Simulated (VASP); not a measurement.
# Mn (Pm-3n) in VASP: a series of runs

Runs on Mn. Level: LDA. Tasks: single point, relaxation of cell and atoms.

Program: VASP 6.6.1. These are calculated values, not measurements. Logs are shortened: lines on timing, memory, paths and dates and some standing lists are left out, and cuts for length are marked.

**1. The cell of the first run**

The structure is cubic, space group Pm-3n (No. 223). The conventional cell has a = 4.327 Å, b = 4.327 Å, c = 4.327 Å, α = 90.00°, β = 90.00°, γ = 90.00°. Mn (site symmetry m-3) has 12 Mn at 2.42 Å within 3.2 Å. Within 2.9 Å of Mn (site symmetry -4m2) lie 14 Mn at 2.16 to 2.65 Å.

**2. Single point, LDA**

Contents of INCAR:

```
PREC = Accurate ; ENCUT = 520
EDIFF = 1E-6 ; ISMEAR = -1
SIGMA = 0.1 ; LREAL = False
LASPH = True ; NELM = 80
ALGO = Normal ; ISIF = 2
LWAVE = False ; LCHARG = False
GGA = CA ; NBANDS = 62
```

Contents of KPOINTS:

```
regular mesh
0
Gamma
  6 6 6
```

Contents of POSCAR:

```
Mn
1.0
    4.3274231818      0.0000000000      0.0000000000
    0.0000000000      4.3274231818      0.0000000000
    0.0000000000      0.0000000000      4.3274231818
Mn
8
Direct
    0.0000000000      0.0000000000      1.0000000000
    0.5000000000      0.5000000000      0.5000000000
    0.2500000000      0.0000000000      0.5000000000
    0.7500000000      0.0000000000      0.5000000000
    0.5000000000      0.2500000000      1.0000000000
    0.5000000000      0.7500000000      1.0000000000
    1.0000000000      0.5000000000      0.2500000000
    1.0000000000      0.5000000000      0.7500000000
```

Potentials or basis: VASP PAW LDA potentials, release 64 (Mn_pv).

On the command line:

```console
> cat potpaw_LDA.64/Mn_pv/POTCAR > POTCAR
> mpirun -np 1 vasp_std > vasp.out
```

OUTCAR:

```text
PREC = Accurate
   ENCUT = 520
   EDIFF = 1E-6
   ISMEAR = -1
   LREAL = False
   LASPH = True
   NELM = 80
   ISIF = 2
   GGA = CA

 ion  position               nearest neighbor table
   1  0.000  0.000  0.000-   3 2.42   4 2.42   5 2.42   6 2.42   7 2.42   8 2.42   3 2.42   4 2.42
                             7 2.42   8 2.42   5 2.42   6 2.42
   2  0.500  0.500  0.500-   3 2.42   4 2.42   5 2.42   6 2.42   7 2.42   8 2.42   5 2.42   6 2.42
                             3 2.42   4 2.42   7 2.42   8 2.42
   3  0.250  0.000  0.500-   4 2.16   4 2.16   1 2.42   1 2.42   2 2.42   2 2.42   8 2.65   7 2.65
                             8 2.65   7 2.65   6 2.65   5 2.65   5 2.65   6 2.65
   4  0.750  0.000  0.500-   3 2.16   3 2.16   1 2.42   1 2.42   2 2.42   2 2.42   8 2.65   7 2.65
                             8 2.65   7 2.65   6 2.65   5 2.65   5 2.65   6 2.65
   5  0.500  0.250  0.000-   6 2.16   6 2.16   1 2.42   2 2.42   2 2.42   1 2.42   8 2.65   7 2.65
                             7 2.65   8 2.65   3 2.65   4 2.65   3 2.65   4 2.65
   6  0.500  0.750  0.000-   5 2.16   5 2.16   1 2.42   2 2.42   2 2.42   1 2.42   8 2.65   7 2.65
                             7 2.65   8 2.65   3 2.65   4 2.65   3 2.65   4 2.65
   7  0.000  0.500  0.250-   8 2.16   8 2.16   1 2.42   2 2.42   1 2.42   2 2.42   3 2.65   4 2.65
                             5 2.65   3 2.65   4 2.65   6 2.65   5 2.65   6 2.65
   8  0.000  0.500  0.750-   7 2.16   7 2.16   1 2.42   2 2.42   1 2.42   2 2.42   3 2.65   4 2.65
                             5 2.65   3 2.65   4 2.65   6 2.65   5 2.65   6 2.65

  LATTYP: Found a simple cubic cell.
 ALAT       =     4.3274231818

  Lattice vectors:

 A1 = (   4.3274231818,   0.0000000000,   0.0000000000)
 A2 = (   0.0000000000,   4.3274231818,   0.0000000000)
 A3 = (   0.0000000000,   0.0000000000,   4.3274231818)

Analysis of symmetry for initial positions (statically):
=====================================================================
 Subroutine PRICEL returns:
 Original cell was already a primitive cell.

 Routine SETGRP: Setting up the symmetry group for a
 simple cubic supercell.

 Subroutine GETGRP returns: Found 48 space group operations
 (whereof 24 operations were pure point group operations)
 out of a pool of 48 trial point group operations.

The static configuration has the point symmetry T_h .
 The point group associated with its full space group is O_h .

Analysis of symmetry for dynamics (positions and initial velocities):
=====================================================================
 Subroutine PRICEL returns:
 Original cell was already a primitive cell.

 Routine SETGRP: Setting up the symmetry group for a
 simple cubic supercell.

 Subroutine GETGRP returns: Found 48 space group operations
 (whereof 24 operations were pure point group operations)
 out of a pool of 48 trial point group operations.

The dynamic configuration has the point symmetry T_h .
 The point group associated with its full space group is O_h .

 Subroutine INISYM returns: Found 48 space group operations
 (whereof 24 operations are pure point group operations),
 and found     1 'primitive' translations

----------------------------------------------------------------------------------------

                                     Primitive cell

  volume of cell :      81.0379

  direct lattice vectors                    reciprocal lattice vectors
     4.327423182  0.000000000  0.000000000     0.231084402  0.000000000  0.000000000
     0.000000000  4.327423182  0.000000000     0.000000000  0.231084402  0.000000000
     0.000000000  0.000000000  4.327423182     0.000000000  0.000000000  0.231084402

  length of vectors
     4.327423182  4.327423182  4.327423182     0.231084402  0.231084402  0.231084402

  position of ions in fractional coordinates (direct lattice)
     0.000000000  0.000000000  0.000000000
     0.500000000  0.500000000  0.500000000
     0.250000000  0.000000000  0.500000000
     0.750000000  0.000000000  0.500000000
     0.500000000  0.250000000  0.000000000
     0.500000000  0.750000000  0.000000000
     0.000000000  0.500000000  0.250000000
     0.000000000  0.500000000  0.750000000

  ion indices of the primitive-cell ions
   primitive index   ion index
                 1           1
                 2           2
                 3           3
                 4           4
                 5           5
                 6           6
                 7           7
                 8           8

----------------------------------------------------------------------------------------

 KPOINTS: regular mesh

Automatic generation of k-mesh.
 Grid dimensions read from file:
 generate k-points for:    6    6    6

 Generating k-lattice:

  Cartesian coordinates                     Fractional coordinates (reciprocal lattice)
     0.038514067  0.000000000  0.000000000     0.166666667  0.000000000  0.000000000
     0.000000000  0.038514067  0.000000000     0.000000000  0.166666667  0.000000000
     0.000000000  0.000000000  0.038514067     0.000000000  0.000000000  0.166666667

  Length of vectors
     0.038514067  0.038514067  0.038514067

  Shift w.r.t. Gamma in fractional coordinates (k-lattice)
     0.000000000  0.000000000  0.000000000

 Subroutine IBZKPT returns following result:
 ===========================================

 Found     20 irreducible k-points:

 Following reciprocal coordinates:
            Coordinates               Weight
  0.000000  0.000000  0.000000      1.000000
  0.166667  0.000000  0.000000      6.000000
  0.333333  0.000000  0.000000      6.000000
  0.500000  0.000000  0.000000      3.000000
  0.166667  0.166667  0.000000     12.000000
  0.333333  0.166667  0.000000     24.000000
[... 12 lines left out ...]
  0.500000  0.500000  0.333333      6.000000
  0.500000  0.500000  0.500000      1.000000
   k-points           NKPTS =     20   k-points in BZ     NKDIM =     20   number of bands    NBANDS=     62
   number of dos      NEDOS =    301   number of ions     NIONS =      8
   total plane-waves  NPLWV =  32768
   dimension x,y,z NGX =    32 NGY =   32 NGZ =   32
   dimension x,y,z NGXF=    64 NGYF=   64 NGZF=   64
   ions per type =               8
   NGX,Y,Z   is equivalent  to a cutoff of  12.29, 12.29, 12.29 a.u.
   NGXF,Y,Z  is equivalent  to a cutoff of  24.59, 24.59, 24.59 a.u.
 SYSTEM =  unknown system
   PREC   = accura    normal or accurate (medium, high low for compatibility)
   ISTART =      0    job   : 0-new  1-cont  2-samecut
   ICHARG =      2    charge: 1-file 2-atom 10-const
   ISPIN  =      1    spin polarized calculation?
   LNONCOLLINEAR =      F non collinear calculations
   LSORBIT =      F    spin-orbit coupling
   LASPH  =      T    aspherical Exc in radial PAW
   ENCUT  =  520.0 eV  38.22 Ry    6.18 a.u.   8.05  8.05  8.05*2*pi/ulx,y,z
   NELM   =     80;   NELMIN=  2; NELMDL= -5     # of ELM steps
   EDIFF  = 0.1E-05   stopping-criterion for ELM
   LREAL  =      F    real-space projection
   EDIFFG = 0.1E-04   stopping-criterion for IOM
   NSW    =      0    number of steps for IOM
   IBRION =     -1    ionic relax: 0-MD 1-quasi-New 2-CG
   NFREE  =      0    steps in history (QN), initial steepest desc. (CG)
   ISIF   =      2    stress and relaxation
   ISYM   =      2    0-nonsym 1-usesym 2-fastsym
   POTIM  = 0.5000    time-step for ionic-motion
   TEBEG  =    0.0;   TEEND  =   0.0 temperature during run
   PSTRESS=    0.0 pullay stress
   NELECT =     104.0000    total number of electrons
   NUPDOWN=      -1.0000    fix difference up-down
   EMIN   =  10.00;   EMAX   =-10.00  energy-range for DOS
   EFERMI =   0.00;   METHOD = LEGACY
   ISMEAR =    -1;   SIGMA  =   0.10  broadening in eV -4-tet -1-fermi 0-gaus
   EFERMI_NEDOS =   21; number of points for ismear=-14 and -15
   IALGO  =     38    algorithm
   IMIX   =      4    mixing-type and parameters
     AMIX     =   0.40;   BMIX     =  1.00
     AMIX_MAG =   1.60;   BMIX_MAG =  1.00
  volume/ion in A,a.u.               =      10.13        68.36
  Fermi-wavevector in a.u.,A,eV,Ry     =   1.779057  3.361931 43.063045  3.165044
  Thomas-Fermi vector in A             =   2.844126
   LORBIT       =      0    0 simple, 1 ext, 2 COOP (PROOUT), +10 PAW based schemes
   GGA     = CA    functional components
   LHFCALC =     F    Hartree Fock is set to
   AEXX    =    0.0000 exact exchange contribution
   IVDW    =     0    specifies the selected vdW correction
   LEPSILON=     F    determine dielectric tensor
   LRPA    =     F    only Hartree local field effects (RPA)
 non-spin polarized calculation
  energy-cutoff  :      520.00
  volume of cell :       81.04
 maximum number of plane-waves:      2212
   NGX = 17   NGY = 17   NGZ = 17

 number of electron     104.0000224 magnetization

 Free energy of the ion-electron system (eV)
  ---------------------------------------------------
  ext. energy  EPLUGINS =         0.00000000
  ---------------------------------------------------
  free energy    TOTEN  =       -81.38108603 eV

  energy without entropy =      -80.99476728  energy(sigma->0) =      -81.18792665

 E-fermi :  11.3747     XC(G=0): -14.7266

 val. band max:       11.3557064550   @ k =   0.1667   0.1667   0.0000
 cond. band min:      11.3764908344   @ k =   0.5000   0.1667   0.0000
 fundamental gap:      0.0207843794
 Fermi energy:        11.3747043237

 k-point     1 :       0.0000    0.0000    0.0000
  band No.  band energies     occupation
      1     -37.2473      2.00000
      2     -37.2473      2.00000
      3     -37.1297      2.00000
      4     -36.8488      2.00000
      5     -36.8488      2.00000
      6     -36.8488      2.00000
[... 54 lines left out ...]
     61      12.7128      0.00000
     62      12.7128      0.00000

 k-point     2 :       0.1667    0.0000    0.0000
  band No.  band energies     occupation
      1     -37.2527      2.00000
      2     -37.2126      2.00000
      3     -37.0921      2.00000
      4     -36.8423      2.00000
      5     -36.8423      2.00000
      6     -36.8023      2.00000
[... 54 lines left out ...]
     61      12.7842      0.00000
     62      12.7916      0.00000

 k-point     3 :       0.3333    0.0000    0.0000
  band No.  band energies     occupation
      1     -37.2565      2.00000
      2     -37.2184      2.00000
      3     -36.8820      2.00000
      4     -36.8296      2.00000
      5     -36.8296      2.00000
      6     -36.6763      2.00000
[... 1094 lines left out ...]
     61      12.6226      0.00001
     62      12.6226      0.00001

 k-point    20 :       0.5000    0.5000    0.5000
  band No.  band energies     occupation
      1     -36.7168      2.00000
      2     -36.7168      2.00000
      3     -36.7168      2.00000
      4     -36.7168      2.00000
      5     -36.7168      2.00000
      6     -36.7168      2.00000
[... 54 lines left out ...]
     61      12.6517      0.00001
     62      12.6517      0.00001

------------------------ aborting loop because EDIFF is reached ----------------------------------------

  FORCE on cell =-STRESS in cart. coord.  units (eV):
  Direction    XX          YY          ZZ          XY          YZ          ZX
  --------------------------------------------------------------------------------------
  -------------------------------------------------------------------------------------
  Total        0.3228807      0.3228807      0.3228807      0.0000000      0.0000000     -0.0000000
  in kB        6.3835845      6.3835845      6.3835845      0.0000000      0.0000000     -0.0000000
  external PRESSURE =       6.3835845 kB  Pullay stress =       0.0000000 kB

 VOLUME and BASIS-vectors are now :
 -----------------------------------------------------------------------------
  energy-cutoff  :      520.00
  volume of cell :       81.04
      direct lattice vectors                 reciprocal lattice vectors
     4.327423182  0.000000000  0.000000000     0.231084402  0.000000000  0.000000000
     0.000000000  4.327423182  0.000000000     0.000000000  0.231084402  0.000000000
     0.000000000  0.000000000  4.327423182     0.000000000  0.000000000  0.231084402

 POSITION                                       TOTAL-FORCE (eV/Angst)
 -----------------------------------------------------------------------------------
      0.00000      0.00000      0.00000        -0.000000      0.000000      0.000000
      2.16371      2.16371      2.16371        -0.000000      0.000000      0.000000
      1.08186      0.00000      2.16371         0.000000     -0.000000     -0.000000
      3.24557      0.00000      2.16371        -0.000000      0.000000      0.000000
      2.16371      1.08186      0.00000         0.000000      0.000000     -0.000000
      2.16371      3.24557      0.00000        -0.000000      0.000000     -0.000000
      0.00000      2.16371      1.08186         0.000000      0.000000      0.000000
      0.00000      2.16371      3.24557        -0.000000     -0.000000      0.000000
 -----------------------------------------------------------------------------------
    total drift:                                0.000000     -0.000000      0.000000

  FREE ENERGIE OF THE ION-ELECTRON SYSTEM (eV)
  ---------------------------------------------------
  free  energy   TOTEN  =       -81.3810860310 eV

  energy  without entropy=      -80.9947672786  energy(sigma->0) =      -81.18792665
```

Wall time 39 s (1 thread of Intel Xeon 6975P-C (Granite Rapids), shared host); peak memory 0.19 GiB.

What came out:

```
Free energy            : -81.3811 eV
Pressure               : 0.6 GPa
Band gap on the k mesh : zero (bands 52 and 53 overlap by 0.33 eV)
```

Caveat: the run has no spin polarisation. Spin polarisation is off, so any magnetic state and its effect on volume and gap are missing.

**3. Single point, LDA**

Contents of INCAR:

```
  PREC = Accurate
  ENCUT = 520
  EDIFF = 1E-6
  ISMEAR = -1
  SIGMA = 0.1
  LREAL = F
  LASPH = T
  NELM = 60
  ALGO = Normal
  ISIF = 2
  LWAVE = F
  LCHARG = F
  GGA = CA
  NBANDS = 62
```

Contents of KPOINTS:

```
regular mesh
0
Gamma
  8 8 8
```

POSCAR is that of step 2.

Potentials or basis: VASP PAW LDA potentials, release 64 (Mn_pv).

On the command line:

```console
> cat potpaw_LDA.64/Mn_pv/POTCAR > POTCAR
> mpirun -np 1 vasp_std > vasp.out
```

Wall time 65 s (1 thread of Intel Xeon 6975P-C (Granite Rapids), shared host); peak memory 0.22 GiB.

It converged, with:

```
Free energy            : -81.3346 eV
Pressure               : 0.9 GPa
Band gap on the k mesh : zero (bands 52 and 53 overlap by 0.50 eV)
```

Levels at points of the mesh, in eV from the Fermi level:
```
           k point  band 48  band 49  band 50  band 51  band 52  band 53  band 54  band 55  band 56  band 57
(0.00, 0.00, 0.00)    -1.12    -1.12     0.01     0.01     0.01     0.11     0.11     0.11     0.39     0.39
(0.50, 0.00, 0.00)    -1.47    -0.47    -0.47    -0.42    -0.42    -0.19    -0.19     0.31     0.31     0.89
(0.50, 0.50, 0.00)    -0.74    -0.74    -0.72    -0.55    -0.07     0.25     0.40     0.42     0.54     0.65
(0.50, 0.50, 0.50)    -1.74    -0.08    -0.08    -0.08    -0.08    -0.08    -0.08     1.02     1.02     1.02
```

Caveat: the run has no spin polarisation. Spin polarisation is off, so any magnetic state and its effect on volume and gap are missing.

(Continued in part 2 of 2.)

The gap in the log of VASP goes by the Fermi energy; the results here count the filled bands.